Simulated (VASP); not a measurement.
Set up this calculation in VASP 6.6.1, as the native input.

| Property | Result |
| --- | --- |
| Task | single point |
| Functional | r2SCAN |
| Potentials or basis | VASP PAW PBE potentials, release 64 (Na_pv, H, O) |
| Cutoff | 660 eV |
| k mesh | 5 × 5 × 5, shifted |
| Occupations | methfessel-paxton, width 0.001 eV |
| Spin | no spin polarisation |
| Dipole correction | no |
| Further INCAR settings | ALGO = Normal; EDIFF = 1e-06; NBANDS = 21 |

NaHO3:

```
Na H O
1.0
     3.67105    0.00000    0.00000
     0.00000    3.67105    0.00000
     0.00000    0.00000    3.67105
Na H O
1 1 3
Direct
  0.00000 0.00000 0.00000
  0.50000 0.50000 0.50000
  0.50000 0.50000 0.00000
  0.00000 0.50000 0.50000
  0.50000 0.00000 0.50000
```

These files were run (other wordings do the same):

POSCAR

```
NaHO3
1.0
    3.6710480000      0.0000000000      0.0000000000
    0.0000000000      3.6710480000      0.0000000000
    0.0000000000      0.0000000000      3.6710480000
Na H O
1 1 3
Direct
    0.0000000000      0.0000000000      0.0000000000
    0.5000000000      0.5000000000      0.5000000000
    0.5000000000      0.5000000000      0.0000000000
    0.0000000000      0.5000000000      0.5000000000
    0.5000000000      0.0000000000      0.5000000000
```

INCAR.step1

```
ALGO = Normal ; EDIFF = 1E-5
ENCUT = 660 ; GGA = PE
GGA_COMPAT = False ; ISMEAR = 1
LASPH = True ; LCHARG = False
LREAL = False ; LWAVE = True
NBANDS = 21 ; NELM = 120
PREC = Accurate ; SIGMA = 0.001
```

INCAR.step2

```
ALGO = Normal ; EDIFF = 1E-6
ENCUT = 660 ; GGA_COMPAT = False
ISIF = 2 ; ISMEAR = 1
ISTART = 1 ; LASPH = True
LCHARG = False ; LMIXTAU = True
LREAL = False ; LWAVE = False
METAGGA = R2SCAN ; NBANDS = 21
NELM = 120 ; PREC = Accurate
SIGMA = 0.001
```

KPOINTS

```
Automatic mesh
0
Gamma
  5 5 5
  0.5 0.5 0.5
```

Potentials or basis: VASP PAW PBE potentials, release 64 (Na_pv, H, O).

Command:

```bash
$ cat potpaw_PBE.64/Na_pv/POTCAR potpaw_PBE.64/H/POTCAR potpaw_PBE.64/O/POTCAR > POTCAR
$ cp INCAR.step1 INCAR
$ mpirun -np 1 vasp_std > vasp.out
$ cp INCAR.step2 INCAR
$ mpirun -np 1 vasp_std > vasp.out
```

It gave:

The pressure is -17.1 GPa and the band gap on the k mesh is zero (bands 13 and 14 overlap by 0.67 eV).

Caveat: the cell stands under tension; the PAW data sets were made with another functional, which shifts forces and pressure a little.

Wall time 47 s on 1 thread of Intel(R) Xeon(R) Processor (Emerald Rapids) (shared host), peak memory 0.19 GiB.
